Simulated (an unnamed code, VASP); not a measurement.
BaTiO3: VASP beside the unnamed code

Contents of INCAR:

```
ALGO     = Normal         # electronic algorithm
EDIFF    = 1E-6           # SCF threshold, eV
EDIFFG   = -0.04          # ionic threshold
ENCUT    = 600            # plane-wave cutoff, eV
GGA      = PE             # functional
IBRION   = 2              # ionic algorithm
ISIF     = 3              # what is computed and relaxed
ISMEAR   = 0              # smearing method
ISPIN    = 2              # spin polarisation
LASPH    = True           # aspherical terms in the spheres
LCHARG   = False          # write CHGCAR
LMAXMIX  = 4              # l up to which the mixer works
LORBIT   = 11             # projections on sites
LREAL    = False          # projectors in reciprocal space
LWAVE    = False          # write WAVECAR
MAGMOM   = 0 1 0 0 0      # initial moments
NELM     = 150            # most SCF steps
NSW      = 90             # ionic steps
PREC     = Accurate       # precision mode
SIGMA    = 0.1            # smearing width, eV
```

File KPOINTS:

```
k-points
0
Gamma
  6 6 4
```

POSCAR

```
BaTiO3
1.0
    4.3484831900      0.0000000000      0.0000000000
   -2.1742416000      3.7658969100      0.0000000000
    0.0000000000      0.0000000000      5.2524170900
Ba Ti O
1 1 3
Direct
    0.0000000000      0.0000000000      0.0000000000
    0.0000000000      0.0000000000      0.5000000000
    0.5000000000      0.0000000000      0.0000000000
    0.0000000000      0.5000000000      0.0000000000
    0.5000000000      0.5000000000      0.0000000000
```

Input for the unnamed code:

```yaml
crystal:
  lattice:
    - [4.34848319, 0.0, 0.0]
    - [-2.1742416, 3.76589691, 0.0]
    - [0.0, 0.0, 5.25241709]
  atoms:
    - { symbol: Ba, position: [0.0, 0.0, 0.0] }
    - { symbol: Ti, position: [0.0, 0.0, 0.5], spin: 1.0 }
    - { symbol: O, position: [0.5, 0.0, 0.0] }
    - { symbol: O, position: [0.0, 0.5, 0.0] }
    - { symbol: O, position: [0.5, 0.5, 0.0] }
basis:
  ecutwfc: 420
kpoints:
  mp_grid: { grid: [6, 6, 4] }
hamiltonian:
  xc: pbe
scf:
  occupations: { method: gaussian, width: 0.1 }
  lower_state_search: "off"
output:
  forces: true
  stress: true
  eigenvalues: true
  populations: true
magnetization:
  spin_polarized: true
relax:
  adjacent_minimum: "off"
  f_tol: 0.04
  max_steps: 70
  cell: { stress_tol: 0.4 }
```

Alike in both runs: task relaxation of cell and atoms; functional PBE; k mesh 6 × 6 × 4; occupations gaussian, width 0.1 eV; collinear spin.

```csv
,VASP,unnamed code
version,VASP 6.6.1,unnamed code
potentials or method,"VASP PAW PBE potentials, release 64 (Ba_sv, Ti_sv, O)","scalar-relativistic, plane waves, PAW"
plane-wave cutoff (eV),600,420
valence electrons in the cell,40,40
```

|  | VASP | unnamed code | unnamed code less VASP |
| --- | --- | --- | --- |
| gap on the k mesh at the Fermi level, each at its own relaxed structure (eV) | none | none | - |
| net moment per atom (μB) | 0.61 | 0.52 | -0.089 |
| size of the moment on the site where the two differ most (μB) | 0.02 | 0.14 | +0.119 |
| relaxed volume (Å³/atom) | 25.96 | 24.77 | -1.199 |
| relaxed length of the cell vector where the two differ most in proportion (Å) | 5.956 | 5.822 | -0.1343 |

Site moments also hang on the region over which each program counts them. A gap of «none» marks a metal or a gap that the smearing closes.

Neither program's run includes spin-orbit coupling. Noted on VASP's run: the volume moved by over 15 %.

Time and hardware:

- unnamed code: 129 s of wall time on 1 thread of an Intel Xeon Platinum 8375C (Ice Lake), started by `dft run input.yaml --threads 1 --pin off --max-ram 2560MiB --backend cpu --events-out ev --progress --plain --runs-dir out`.

Each time is that of a single run on a shared host, so it is rough. The unnamed code's time covers its whole relaxation, of 9 steps. The unnamed code was a development build.
